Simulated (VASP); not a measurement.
# ZrO3 (Pm-3m) in VASP: further runs

The runs below take ZrO3 through single point, relaxation of cell and atoms, with LDA.

All numbers are computed with VASP 6.6.1; they aren't measurements. Logs are shortened: lines on timing, memory, paths and dates and some standing lists are left out, and cuts for length are marked.

## 1. The cell of the first run

The structure is cubic, space group Pm-3m (No. 221). Conventional cell: a = 4.090 Å, b = 4.090 Å, c = 4.090 Å, α = 90.00°, β = 90.00°, γ = 90.00°. Zr (site symmetry m-3m) has 6 O at 2.05 Å within 2.7 Å. O (site symmetry 4/mmm) has 2 Zr at 2.05 Å within 2.7 Å.

## 2. Single point, LDA

File INCAR:

```
SYSTEM = ZrO3
  ALGO = Normal
  EDIFF = 1E-6
  ENCUT = 520
  ISIF = 2
  ISMEAR = 0
  LASPH = .True.
  LCHARG = .False.
  LREAL = .False.
  LWAVE = .False.
  NBANDS = 23
  NELM = 80
  PREC = Accurate
  SIGMA = 0.05
```

File KPOINTS:

```
k-points
0
Gamma
  6 6 6
  0 0 0
```

File POSCAR:

```
ZrO3
1.0
    4.0903062192      0.0000000000      0.0000000000
    0.0000000000      4.0903062192      0.0000000000
    0.0000000000      0.0000000000      4.0903062192
Zr O
1 3
Direct
    0.5000000000      0.5000000000      0.5000000000
    0.5000000000      0.5000000000      0.0000000000
    0.5000000000      0.0000000000      0.5000000000
    0.0000000000      0.5000000000      0.5000000000
```

Potentials or basis: VASP PAW LDA potentials, release 64 (Zr_sv, O).

Run with:

```
$ cat potpaw_LDA.64/Zr_sv/POTCAR potpaw_LDA.64/O/POTCAR > POTCAR
$ mpirun -np 1 vasp_std > vasp.out
```

OUTCAR:

```text
SYSTEM = ZrO3
   EDIFF = 1E-6
   ENCUT = 520
   ISIF = 2
   ISMEAR = 0
   LASPH = .True.
   LREAL = .False.
   NELM = 80
   PREC = Accurate

 ion  position               nearest neighbor table
   1  0.500  0.500  0.500-   2 2.05   3 2.05   4 2.05   2 2.05   3 2.05   4 2.05
   2  0.500  0.500  0.000-   1 2.05   1 2.05
   3  0.500  0.000  0.500-   1 2.05   1 2.05
   4  0.000  0.500  0.500-   1 2.05   1 2.05

  LATTYP: Found a simple cubic cell.
 ALAT       =     4.0903062192

  Lattice vectors:

 A1 = (   4.0903062192,   0.0000000000,   0.0000000000)
 A2 = (   0.0000000000,   4.0903062192,   0.0000000000)
 A3 = (   0.0000000000,   0.0000000000,   4.0903062192)

Analysis of symmetry for initial positions (statically):
=====================================================================
 Subroutine PRICEL returns:
 Original cell was already a primitive cell.

 Routine SETGRP: Setting up the symmetry group for a
 simple cubic supercell.

 Subroutine GETGRP returns: Found 48 space group operations
 (whereof 48 operations were pure point group operations)
 out of a pool of 48 trial point group operations.

The static configuration has the point symmetry O_h .

Analysis of symmetry for dynamics (positions and initial velocities):
=====================================================================
 Subroutine PRICEL returns:
 Original cell was already a primitive cell.

 Routine SETGRP: Setting up the symmetry group for a
 simple cubic supercell.

 Subroutine GETGRP returns: Found 48 space group operations
 (whereof 48 operations were pure point group operations)
 out of a pool of 48 trial point group operations.

The dynamic configuration has the point symmetry O_h .

 Subroutine INISYM returns: Found 48 space group operations
 (whereof 48 operations are pure point group operations),
 and found     1 'primitive' translations

----------------------------------------------------------------------------------------

                                     Primitive cell

  volume of cell :      68.4333

  direct lattice vectors                    reciprocal lattice vectors
     4.090306219  0.000000000  0.000000000     0.244480473  0.000000000  0.000000000
     0.000000000  4.090306219  0.000000000     0.000000000  0.244480473  0.000000000
     0.000000000  0.000000000  4.090306219     0.000000000  0.000000000  0.244480473

  length of vectors
     4.090306219  4.090306219  4.090306219     0.244480473  0.244480473  0.244480473

  position of ions in fractional coordinates (direct lattice)
     0.500000000  0.500000000  0.500000000
     0.500000000  0.500000000  0.000000000
     0.500000000  0.000000000  0.500000000
     0.000000000  0.500000000  0.500000000

  ion indices of the primitive-cell ions
   primitive index   ion index
                 1           1
                 2           2
                 3           3
                 4           4

----------------------------------------------------------------------------------------

 KPOINTS: k-points

Automatic generation of k-mesh.
 Grid dimensions read from file:
 generate k-points for:    6    6    6

 Generating k-lattice:

  Cartesian coordinates                     Fractional coordinates (reciprocal lattice)
     0.040746746  0.000000000  0.000000000     0.166666667  0.000000000  0.000000000
     0.000000000  0.040746746  0.000000000     0.000000000  0.166666667  0.000000000
     0.000000000  0.000000000  0.040746746     0.000000000  0.000000000  0.166666667

  Length of vectors
     0.040746746  0.040746746  0.040746746

  Shift w.r.t. Gamma in fractional coordinates (k-lattice)
     0.000000000  0.000000000  0.000000000

 Subroutine IBZKPT returns following result:
 ===========================================

 Found     20 irreducible k-points:

 Following reciprocal coordinates:
            Coordinates               Weight
  0.000000  0.000000  0.000000      1.000000
  0.166667  0.000000  0.000000      6.000000
  0.333333  0.000000  0.000000      6.000000
  0.500000  0.000000  0.000000      3.000000
  0.166667  0.166667  0.000000     12.000000
  0.333333  0.166667  0.000000     24.000000
[... 12 lines left out ...]
  0.500000  0.500000  0.333333      6.000000
  0.500000  0.500000  0.500000      1.000000
   k-points           NKPTS =     20   k-points in BZ     NKDIM =     20   number of bands    NBANDS=     23
   number of dos      NEDOS =    301   number of ions     NIONS =      4
   total plane-waves  NPLWV =  27000
   dimension x,y,z NGX =    30 NGY =   30 NGZ =   30
   dimension x,y,z NGXF=    60 NGYF=   60 NGZF=   60
   ions per type =               1   3
   NGX,Y,Z   is equivalent  to a cutoff of  12.19, 12.19, 12.19 a.u.
   NGXF,Y,Z  is equivalent  to a cutoff of  24.39, 24.39, 24.39 a.u.
 SYSTEM =  ZrO3
   PREC   = accura    normal or accurate (medium, high low for compatibility)
   ISTART =      0    job   : 0-new  1-cont  2-samecut
   ICHARG =      2    charge: 1-file 2-atom 10-const
   ISPIN  =      1    spin polarized calculation?
   LNONCOLLINEAR =      F non collinear calculations
   LSORBIT =      F    spin-orbit coupling
   LASPH  =      T    aspherical Exc in radial PAW
   ENCUT  =  520.0 eV  38.22 Ry    6.18 a.u.   7.61  7.61  7.61*2*pi/ulx,y,z
   NELM   =     80;   NELMIN=  2; NELMDL= -5     # of ELM steps
   EDIFF  = 0.1E-05   stopping-criterion for ELM
   LREAL  =      F    real-space projection
   EDIFFG = 0.1E-04   stopping-criterion for IOM
   NSW    =      0    number of steps for IOM
   IBRION =     -1    ionic relax: 0-MD 1-quasi-New 2-CG
   NFREE  =      0    steps in history (QN), initial steepest desc. (CG)
   ISIF   =      2    stress and relaxation
   ISYM   =      2    0-nonsym 1-usesym 2-fastsym
   POTIM  = 0.5000    time-step for ionic-motion
   TEBEG  =    0.0;   TEEND  =   0.0 temperature during run
   PSTRESS=    0.0 pullay stress
   NELECT =      30.0000    total number of electrons
   NUPDOWN=      -1.0000    fix difference up-down
   EMIN   =  10.00;   EMAX   =-10.00  energy-range for DOS
   EFERMI =   0.00;   METHOD = LEGACY
   ISMEAR =     0;   SIGMA  =   0.05  broadening in eV -4-tet -1-fermi 0-gaus
   EFERMI_NEDOS =   21; number of points for ismear=-14 and -15
   IALGO  =     38    algorithm
   IMIX   =      4    mixing-type and parameters
     AMIX     =   0.40;   BMIX     =  1.00
     AMIX_MAG =   1.60;   BMIX_MAG =  1.00
  volume/ion in A,a.u.               =      17.11       115.45
  Fermi-wavevector in a.u.,A,eV,Ry     =   1.243634  2.350128 21.043135  1.546627
  Thomas-Fermi vector in A             =   2.377937
   LORBIT       =      0    0 simple, 1 ext, 2 COOP (PROOUT), +10 PAW based schemes
   GGA     = CA    functional components
   LHFCALC =     F    Hartree Fock is set to
   AEXX    =    0.0000 exact exchange contribution
   IVDW    =     0    specifies the selected vdW correction
   LEPSILON=     F    determine dielectric tensor
   LRPA    =     F    only Hartree local field effects (RPA)
 non-spin polarized calculation
 Gauss-broadening in eV      SIGMA  =   0.05
  energy-cutoff  :      520.00
  volume of cell :       68.43
 maximum number of plane-waves:      1856
   NGX = 15   NGY = 15   NGZ = 15

 number of electron      29.9999980 magnetization

 Free energy of the ion-electron system (eV)
  ---------------------------------------------------
  ext. energy  EPLUGINS =         0.00000000
  ---------------------------------------------------
  free energy    TOTEN  =       -33.28454713 eV

  energy without entropy =      -33.27549794  energy(sigma->0) =      -33.28002254

 E-fermi :  -0.8215     XC(G=0):  -9.1656

 val. band max:       -0.8620061861   @ k =   0.1667   0.1667   0.0000
 cond. band min:      -0.8058206922   @ k =   0.3333   0.1667   0.1667
 fundamental gap:      0.0561854939
 Fermi energy:        -0.8214597383

 k-point     1 :       0.0000    0.0000    0.0000
  band No.  band energies     occupation
      1     -46.5612      2.00000
      2     -24.9471      2.00000
      3     -24.9471      2.00000
      4     -24.9471      2.00000
      5     -16.6356      2.00000
      6     -16.3550      2.00000
[... 15 lines left out ...]
     22       7.9731      0.00000
     23      13.1664      0.00000

 k-point     2 :       0.1667    0.0000    0.0000
  band No.  band energies     occupation
      1     -46.5599      2.00000
      2     -25.0375      2.00000
      3     -24.9451      2.00000
      4     -24.9451      2.00000
      5     -16.5681      2.00000
      6     -16.3518      2.00000
[... 15 lines left out ...]
     22       8.7853      0.00000
     23      12.2888      0.00000

 k-point     3 :       0.3333    0.0000    0.0000
  band No.  band energies     occupation
      1     -46.5574      2.00000
      2     -25.2079      2.00000
      3     -24.9410      2.00000
      4     -24.9410      2.00000
      5     -16.5325      2.00000
      6     -16.3453      2.00000
[... 15 lines left out ...]
     22       9.6986      0.00000
     23      11.2420      0.00000

 k-point     4 :       0.5000    0.0000    0.0000
  band No.  band energies     occupation
      1     -46.5562      2.00000
      2     -25.2884      2.00000
      3     -24.9390      2.00000
      4     -24.9390      2.00000
      5     -16.5234      2.00000
      6     -16.3422      2.00000
[... 15 lines left out ...]
     22       8.9067      0.00000
     23      11.3477      0.00000

 k-point     5 :       0.1667    0.1667    0.0000
  band No.  band energies     occupation
      1     -46.5587      2.00000
      2     -25.0361      2.00000
      3     -25.0347      2.00000
      4     -24.9430      2.00000
      5     -16.4868      2.00000
      6     -16.1550      2.00000
[... 15 lines left out ...]
     22       9.2242      0.00000
     23      12.3265      0.00000

 k-point     6 :       0.3333    0.1667    0.0000
  band No.  band energies     occupation
      1     -46.5562      2.00000
      2     -25.2056      2.00000
      3     -25.0312      2.00000
      4     -24.9390      2.00000
      5     -16.4555      2.00000
      6     -16.1039      2.00000
[... 15 lines left out ...]
     22      10.1088      0.00000
     23      11.4115      0.00000

 k-point     7 :       0.5000    0.1667    0.0000
  band No.  band energies     occupation
      1     -46.5549      2.00000
      2     -25.2861      2.00000
      3     -25.0291      2.00000
      4     -24.9370      2.00000
      5     -16.4479      2.00000
      6     -16.0990      2.00000
[... 249 lines left out ...]
     22      11.2018      0.00000
     23      11.2018      0.00000

 k-point    17 :       0.3333    0.3333    0.3333
  band No.  band energies     occupation
      1     -46.5500      2.00000
      2     -25.1955      2.00000
      3     -25.1936      2.00000
      4     -25.1936      2.00000
      5     -15.4872      2.00000
      6     -15.4143      2.00000
[... 15 lines left out ...]
     22      11.5029      0.00000
     23      11.5029      0.00000

 k-point    18 :       0.5000    0.3333    0.3333
  band No.  band energies     occupation
      1     -46.5487      2.00000
      2     -25.2743      2.00000
      3     -25.1926      2.00000
      4     -25.1914      2.00000
      5     -15.4593      2.00000
      6     -15.4111      2.00000
[... 15 lines left out ...]
     22      11.5755      0.00000
     23      11.7995      0.00000

 k-point    19 :       0.5000    0.5000    0.3333
  band No.  band energies     occupation
      1     -46.5475      2.00000
      2     -25.2720      2.00000
      3     -25.2720      2.00000
      4     -25.1897      2.00000
      5     -15.4316      2.00000
      6     -15.0690      2.00000
[... 15 lines left out ...]
     22      11.9130      0.00000
     23      11.9130      0.00000

 k-point    20 :       0.5000    0.5000    0.5000
  band No.  band energies     occupation
      1     -46.5463      2.00000
      2     -25.2697      2.00000
      3     -25.2697      2.00000
      4     -25.2697      2.00000
      5     -15.0658      2.00000
      6     -15.0658      2.00000
[... 15 lines left out ...]
     22      13.0251      0.00000
     23      13.0275      0.00000

------------------------ aborting loop because EDIFF is reached ----------------------------------------

  FORCE on cell =-STRESS in cart. coord.  units (eV):
  Direction    XX          YY          ZZ          XY          YZ          ZX
  --------------------------------------------------------------------------------------
  -------------------------------------------------------------------------------------
  Total        0.1736280      0.1736280      0.1736280     -0.0000000     -0.0000000      0.0000000
  in kB        4.0650222      4.0650222      4.0650222     -0.0000000     -0.0000000      0.0000000
  external PRESSURE =       4.0650222 kB  Pullay stress =       0.0000000 kB

 VOLUME and BASIS-vectors are now :
 -----------------------------------------------------------------------------
  energy-cutoff  :      520.00
  volume of cell :       68.43
      direct lattice vectors                 reciprocal lattice vectors
     4.090306219  0.000000000  0.000000000     0.244480473  0.000000000  0.000000000
     0.000000000  4.090306219  0.000000000     0.000000000  0.244480473  0.000000000
     0.000000000  0.000000000  4.090306219     0.000000000  0.000000000  0.244480473

 POSITION                                       TOTAL-FORCE (eV/Angst)
 -----------------------------------------------------------------------------------
      2.04515      2.04515      2.04515         0.000000      0.000000      0.000000
      2.04515      2.04515      0.00000         0.000000      0.000000      0.000000
      2.04515      0.00000      2.04515         0.000000      0.000000      0.000000
      0.00000      2.04515      2.04515         0.000000      0.000000      0.000000
 -----------------------------------------------------------------------------------
    total drift:                                0.000000      0.000000     -0.000000

  FREE ENERGIE OF THE ION-ELECTRON SYSTEM (eV)
  ---------------------------------------------------
  free  energy   TOTEN  =       -33.2845471348 eV

  energy  without entropy=      -33.2754979359  energy(sigma->0) =      -33.28002254
```

Wall time 14 s (1 thread of AMD EPYC 9R45 (Zen 5), shared host); peak memory 0.13 GiB.

Results:

- Free energy: -33.2845 eV
- Pressure: 0.4 GPa
- Band gap on the k mesh: zero (bands 15 and 16 overlap by 0.66 eV)

Levels at points of the mesh, in eV from the Fermi level:
| k point | band 12 | band 13 | band 14 | band 15 | band 16 | band 17 | band 18 | band 19 |
| --- | --- | --- | --- | --- | --- | --- | --- | --- |
| (0.00, 0.00, 0.00) | -0.26 | -0.26 | 0.08 | 0.08 | 0.08 | 4.90 | 4.90 | 4.90 |
| (0.50, 0.00, 0.00) | -0.76 | -0.76 | -0.46 | 0.02 | 0.02 | 4.97 | 6.87 | 6.87 |
| (0.50, 0.50, 0.00) | -1.28 | -0.75 | -0.75 | -0.27 | 0.58 | 6.94 | 6.94 | 8.19 |
| (0.50, 0.50, 0.50) | -2.81 | -2.81 | 0.59 | 0.59 | 0.59 | 8.28 | 8.28 | 8.28 |

(Part 1 of 2 ends here.)

The gap in the log of VASP goes by the Fermi energy; the results here count the filled bands.